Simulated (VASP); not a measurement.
# NaOs2 (P-3m1) in VASP: a series of runs, part 2 of 3

VASP 6.6.1. Earlier steps stand in the parts before.

## (3) Single point, PBE

Input file INCAR:

```
PREC = Accurate
ENCUT = 600
EDIFF = 1E-6
ISMEAR = 0
SIGMA = 0.1
LREAL = False
LASPH = True
NELM = 120
ALGO = Normal
ISIF = 2
LWAVE = False
LCHARG = True
GGA = PE
LELF = True
LVHAR = True
NBANDS = 18
GGA_COMPAT = False
```

Input file KPOINTS:

```
regular mesh
0
Gamma
  6 6 4
```

Input file POSCAR:

```
NaOs2
1.0
    2.7571619154      0.0000000000      0.0000000000
   -1.3785809577      2.3877722610      0.0000000000
    0.0000000000      0.0000000000      7.5864470810
Na Os
1 2
Direct
    0.0000000000      0.0000000000      0.5000000000
    0.3333333333      0.6666666667      0.8645955836
    0.6666666667      0.3333333333      0.1354044164
```

Potentials or basis: VASP PAW PBE potentials, release 64 (Na_pv, Os).

Run with:

```bash
$ cat potpaw_PBE.64/Na_pv/POTCAR potpaw_PBE.64/Os/POTCAR > POTCAR
$ mpirun -np 1 vasp_std > vasp.out
```

OUTCAR:

```text
PREC = Accurate
   ENCUT = 600
   EDIFF = 1E-6
   ISMEAR = 0
   LREAL = False
   LASPH = True
   NELM = 120
   ISIF = 2
   GGA = PE

 ion  position               nearest neighbor table
   1  0.000  0.000  0.500-
   2  0.333  0.667  0.865-   3 2.60   3 2.60   3 2.60
   3  0.667  0.333  0.135-   2 2.60   2 2.60   2 2.60

  LATTYP: Found a hexagonal cell.
 ALAT       =     2.7571619154
 C/A-ratio  =     2.7515420979

  Lattice vectors:

 A1 = (   2.7571619154,   0.0000000000,   0.0000000000)
 A2 = (  -1.3785809577,   2.3877722610,   0.0000000000)
 A3 = (   0.0000000000,   0.0000000000,   7.5864470810)

Analysis of symmetry for initial positions (statically):
=====================================================================
 Subroutine PRICEL returns:
 Original cell was already a primitive cell.

 Routine SETGRP: Setting up the symmetry group for a
 hexagonal supercell.

 Subroutine GETGRP returns: Found 12 space group operations
 (whereof 12 operations were pure point group operations)
 out of a pool of 24 trial point group operations.

The static configuration has the point symmetry D_3d.

Analysis of symmetry for dynamics (positions and initial velocities):
=====================================================================
 Subroutine PRICEL returns:
 Original cell was already a primitive cell.

 Routine SETGRP: Setting up the symmetry group for a
 hexagonal supercell.

 Subroutine GETGRP returns: Found 12 space group operations
 (whereof 12 operations were pure point group operations)
 out of a pool of 24 trial point group operations.

The dynamic configuration has the point symmetry D_3d.

 Subroutine INISYM returns: Found 12 space group operations
 (whereof 12 operations are pure point group operations),
 and found     1 'primitive' translations

----------------------------------------------------------------------------------------

                                     Primitive cell

  volume of cell :      49.9452

  direct lattice vectors                    reciprocal lattice vectors
     2.757161915  0.000000000  0.000000000     0.362691793  0.209400205  0.000000000
    -1.378580958  2.387772261  0.000000000     0.000000000  0.418800409  0.000000000
     0.000000000  0.000000000  7.586447081     0.000000000  0.000000000  0.131814008

  length of vectors
     2.757161915  2.757161915  7.586447081     0.418800409  0.418800409  0.131814008

  position of ions in fractional coordinates (direct lattice)
     0.000000000  0.000000000  0.500000000
     0.333333333  0.666666667  0.864595584
     0.666666667  0.333333333  0.135404416

  ion indices of the primitive-cell ions
   primitive index   ion index
                 1           1
                 2           2
                 3           3

----------------------------------------------------------------------------------------

 KPOINTS: regular mesh

Automatic generation of k-mesh.
 Grid dimensions read from file:
 generate k-points for:    6    6    4

 Generating k-lattice:

  Cartesian coordinates                     Fractional coordinates (reciprocal lattice)
     0.060448632  0.034900034  0.000000000     0.166666667  0.000000000  0.000000000
     0.000000000  0.069800068  0.000000000     0.000000000  0.166666667  0.000000000
     0.000000000  0.000000000  0.032953502     0.000000000  0.000000000  0.250000000

  Length of vectors
     0.069800068  0.069800068  0.032953502

  Shift w.r.t. Gamma in fractional coordinates (k-lattice)
     0.000000000  0.000000000  0.000000000

 Subroutine IBZKPT returns following result:
 ===========================================

 Found     24 irreducible k-points:

 Following reciprocal coordinates:
            Coordinates               Weight
  0.000000  0.000000  0.000000      1.000000
  0.166667 -0.000000  0.000000      6.000000
  0.333333 -0.000000  0.000000      6.000000
  0.500000  0.000000  0.000000      3.000000
  0.166667  0.166667  0.000000      6.000000
  0.333333  0.166667  0.000000     12.000000
[... 16 lines left out ...]
  0.333333  0.166667  0.500000     12.000000
  0.333333  0.333333  0.500000      2.000000
   k-points           NKPTS =     24   k-points in BZ     NKDIM =     24   number of bands    NBANDS=     18
   number of dos      NEDOS =    301   number of ions     NIONS =      3
   total plane-waves  NPLWV =  36864
   dimension x,y,z NGX =    24 NGY =   24 NGZ =   64
   dimension x,y,z NGXF=    48 NGYF=   48 NGZF=  128
   ions per type =               1   2
   NGX,Y,Z   is equivalent  to a cutoff of  14.47, 14.47, 14.02 a.u.
   NGXF,Y,Z  is equivalent  to a cutoff of  28.94, 28.94, 28.05 a.u.
 SYSTEM =  unknown system
   PREC   = accura    normal or accurate (medium, high low for compatibility)
   ISTART =      0    job   : 0-new  1-cont  2-samecut
   ICHARG =      2    charge: 1-file 2-atom 10-const
   ISPIN  =      1    spin polarized calculation?
   LNONCOLLINEAR =      F non collinear calculations
   LSORBIT =      F    spin-orbit coupling
   LASPH  =      T    aspherical Exc in radial PAW
   ENCUT  =  600.0 eV  44.10 Ry    6.64 a.u.   5.51  5.51 15.15*2*pi/ulx,y,z
   NELM   =    120;   NELMIN=  2; NELMDL= -5     # of ELM steps
   EDIFF  = 0.1E-05   stopping-criterion for ELM
   LREAL  =      F    real-space projection
   EDIFFG = 0.1E-04   stopping-criterion for IOM
   NSW    =      0    number of steps for IOM
   IBRION =     -1    ionic relax: 0-MD 1-quasi-New 2-CG
   NFREE  =      0    steps in history (QN), initial steepest desc. (CG)
   ISIF   =      2    stress and relaxation
   ISYM   =      2    0-nonsym 1-usesym 2-fastsym
   POTIM  = 0.5000    time-step for ionic-motion
   TEBEG  =    0.0;   TEEND  =   0.0 temperature during run
   PSTRESS=    0.0 pullay stress
   NELECT =      23.0000    total number of electrons
   NUPDOWN=      -1.0000    fix difference up-down
   EMIN   =  10.00;   EMAX   =-10.00  energy-range for DOS
   EFERMI =   0.00;   METHOD = LEGACY
   ISMEAR =     0;   SIGMA  =   0.10  broadening in eV -4-tet -1-fermi 0-gaus
   EFERMI_NEDOS =   21; number of points for ismear=-14 and -15
   IALGO  =     38    algorithm
   IMIX   =      4    mixing-type and parameters
     AMIX     =   0.40;   BMIX     =  1.00
     AMIX_MAG =   1.60;   BMIX_MAG =  1.00
  volume/ion in A,a.u.               =      16.65       112.35
  Fermi-wavevector in a.u.,A,eV,Ry     =   1.264211  2.389012 21.745233  1.598230
  Thomas-Fermi vector in A             =   2.397528
   LORBIT       =      0    0 simple, 1 ext, 2 COOP (PROOUT), +10 PAW based schemes
   GGA     = PE    functional components
   LHFCALC =     F    Hartree Fock is set to
   AEXX    =    0.0000 exact exchange contribution
   IVDW    =     0    specifies the selected vdW correction
   LEPSILON=     F    determine dielectric tensor
   LRPA    =     F    only Hartree local field effects (RPA)
 non-spin polarized calculation
 Gauss-broadening in eV      SIGMA  =   0.10
  energy-cutoff  :      600.00
  volume of cell :       49.95
 maximum number of plane-waves:      1699
 NGX is ok and might be reduce to    24

 number of electron      22.9999998 magnetization

 Free energy of the ion-electron system (eV)
  ---------------------------------------------------
  ext. energy  EPLUGINS =         0.00000000
  ---------------------------------------------------
  free energy    TOTEN  =       -22.02799562 eV

  energy without entropy =      -22.00855018  energy(sigma->0) =      -22.01827290

 E-fermi :   5.9941     XC(G=0): -11.5856

 val. band max:        5.9929161628   @ k =   0.0000   0.3333   0.2500
 cond. band min:       6.0029304619   @ k =  -0.1667   0.5000   0.2500
 fundamental gap:      0.0100142991
 Fermi energy:         5.9940741717

 k-point     1 :       0.0000    0.0000    0.0000
  band No.  band energies     occupation
      1     -18.6222      2.00000
      2     -18.5715      2.00000
      3     -18.5715      2.00000
      4      -3.4184      2.00000
      5      -1.3960      2.00000
      6       2.1439      2.00000
[... 10 lines left out ...]
     17      10.5589      0.00000
     18      15.3540      0.00000
[... 463 lines left out ...]
 k-point    24 :       0.3333    0.3333    0.5000
  band No.  band energies     occupation
      1     -18.8742      2.00000
      2     -18.8742      2.00000
      3     -18.5276      2.00000
      4       0.5054      2.00000
      5       1.1811      2.00000
      6       1.1811      2.00000
[... 10 lines left out ...]
     17      11.7454      0.00000
     18      13.3497      0.00000

------------------------ aborting loop because EDIFF is reached ----------------------------------------

  FORCE on cell =-STRESS in cart. coord.  units (eV):
  Direction    XX          YY          ZZ          XY          YZ          ZX
  --------------------------------------------------------------------------------------
  -------------------------------------------------------------------------------------
  Total        0.0085831      0.0085831     -0.0730760      0.0000000      0.0000000      0.0000000
  in kB        0.2753339      0.2753339     -2.3441845      0.0000000      0.0000000      0.0000000
  external PRESSURE =      -0.5978389 kB  Pullay stress =       0.0000000 kB

 VOLUME and BASIS-vectors are now :
 -----------------------------------------------------------------------------
  energy-cutoff  :      600.00
  volume of cell :       49.95
      direct lattice vectors                 reciprocal lattice vectors
     2.757161915  0.000000000  0.000000000     0.362691793  0.209400205  0.000000000
    -1.378580958  2.387772261  0.000000000     0.000000000  0.418800409  0.000000000
     0.000000000  0.000000000  7.586447081     0.000000000  0.000000000  0.131814008

 POSITION                                       TOTAL-FORCE (eV/Angst)
 -----------------------------------------------------------------------------------
      0.00000      0.00000      3.79322        -0.000000      0.000000     -0.000000
     -0.00000      1.59185      6.55921         0.000000     -0.000000      0.013946
      1.37858      0.79592      1.02724        -0.000000      0.000000     -0.013946
 -----------------------------------------------------------------------------------
    total drift:                                0.000000      0.000000     -0.000000

  FREE ENERGIE OF THE ION-ELECTRON SYSTEM (eV)
  ---------------------------------------------------
  free  energy   TOTEN  =       -22.0279956230 eV

  energy  without entropy=      -22.0085501849  energy(sigma->0) =      -22.01827290
```

OSZICAR:

```text
N       E                     dE             d eps       ncg     rms          rms(c)
DAV:   1     0.194402303915E+03    0.19440E+03   -0.11925E+04   864   0.152E+03
DAV:   2    -0.640340382958E+01   -0.20081E+03   -0.19072E+03   916   0.437E+02
DAV:   3    -0.229900869117E+02   -0.16587E+02   -0.15788E+02  1034   0.114E+02
DAV:   4    -0.235033799879E+02   -0.51329E+00   -0.50257E+00   964   0.190E+01
DAV:   5    -0.235088086820E+02   -0.54287E-02   -0.54257E-02  1002   0.206E+00    0.189E+01
DAV:   6    -0.223261953673E+02    0.11826E+01   -0.30427E+00  1160   0.100E+01    0.802E+00
DAV:   7    -0.220581006587E+02    0.26809E+00   -0.74910E-01   998   0.523E+00    0.187E+00
DAV:   8    -0.220316442881E+02    0.26456E-01   -0.66133E-02   934   0.175E+00    0.340E-01
DAV:   9    -0.220279790180E+02    0.36653E-02   -0.71300E-03   972   0.575E-01    0.698E-02
DAV:  10    -0.220279800452E+02   -0.10272E-05   -0.19737E-04   958   0.130E-01    0.411E-02
DAV:  11    -0.220279980709E+02   -0.18026E-04   -0.28609E-05   904   0.424E-02    0.671E-03
DAV:  12    -0.220279958087E+02    0.22621E-05   -0.16208E-06   654   0.144E-02    0.459E-03
DAV:  13    -0.220279956230E+02    0.18572E-06   -0.24135E-07   464   0.604E-03
   1 F= -.22027996E+02 E0= -.22018273E+02  d E =-.194454E-01
```

Wall time 14 s (1 thread of Intel Xeon 8481C, shared host); peak memory 0.19 GiB.

What came out:

| Quantity | Value |
| --- | --- |
| Free energy | -22.0280 eV |
| Pressure | -0.1 GPa |
| Largest force | 0.014 eV/Å |
| Band gap on the k mesh | zero (an odd number of electrons rules out a gap without spin polarisation) |

Forces in eV/Å, atoms in the order of the input:
```
Na   0.000  0.000  0.000
Os   0.000  0.000  0.014
Os   0.000  0.000 -0.014
```

Stress tensor (GPa, compression positive):
```
 0.03  0.00  0.00
 0.00  0.03  0.00
 0.00  0.00 -0.23
```

Caveat: the k points lie up to 0.44 Å⁻¹ apart, too coarse for converged energies and pressures of a metal; spin-orbit coupling is left out, which moves the levels of the heavy elements.

(Part 2 of 3 ends here.)

The gap in the log of VASP goes by the Fermi energy; the results here count the filled bands.